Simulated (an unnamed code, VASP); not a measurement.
**Two plane-wave programs on TiAl3**

```
CELL_PARAMETERS angstrom
-1.85202 2.13406 4.31114
1.85202 -2.13406 4.31114
1.85202 2.13406 -4.31114
ATOMIC_POSITIONS crystal
Ti 0.00000 0.00000 0.00000
Al 0.50000 0.50000 0.00000
Al 0.75000 0.25000 0.50000
Al 0.25000 0.75000 0.50000
```

Change from the starting cell: normal strain along x -0.0367, normal strain along y +0.1100.

Alike in both runs: task single point; functional PBE; k mesh 14 × 14 × 14; occupations gaussian, width 0.15 eV; no spin polarisation.

|  | VASP | unnamed code |
| --- | --- | --- |
| version | VASP 6.6.1 | unnamed code |
| potentials or method | VASP PAW PBE potentials, release 64 (Ti_sv, Al) | scalar-relativistic, plane waves, PAW |
| plane-wave cutoff (eV) | 520 | 520 |
| valence electrons in the cell | 21 | 21 |

|  | VASP | unnamed code | unnamed code less VASP |
| --- | --- | --- | --- |
| gap on the k mesh at the Fermi level (eV) | none | none | - |
| pressure (GPa) | -5.7 | -5.7 | 0.00 |
| traceless stress, the component that is largest in VASP (GPa) | -9.73 | -9.71 | +0.015 |
| rms of the force components (eV/Å) | 0.032 | 0.033 | +0.0006 |

Atom by atom the forces differ by 0.001 eV/Å (rms over components). A gap of «none» marks a metal or a gap that the smearing closes.

Run times:

- unnamed code: 30 s of wall time on 2 threads of an Arm Neoverse N1, started by `dft run input.yaml --threads 2 --pin off --max-ram 4096MiB --backend cpu --events-out ev --progress --plain --runs-dir out`.

Each run was timed once on a shared host, so it is rough. A time includes anything else that the run computed. The unnamed code was a development build. These times show the scale of the cost.
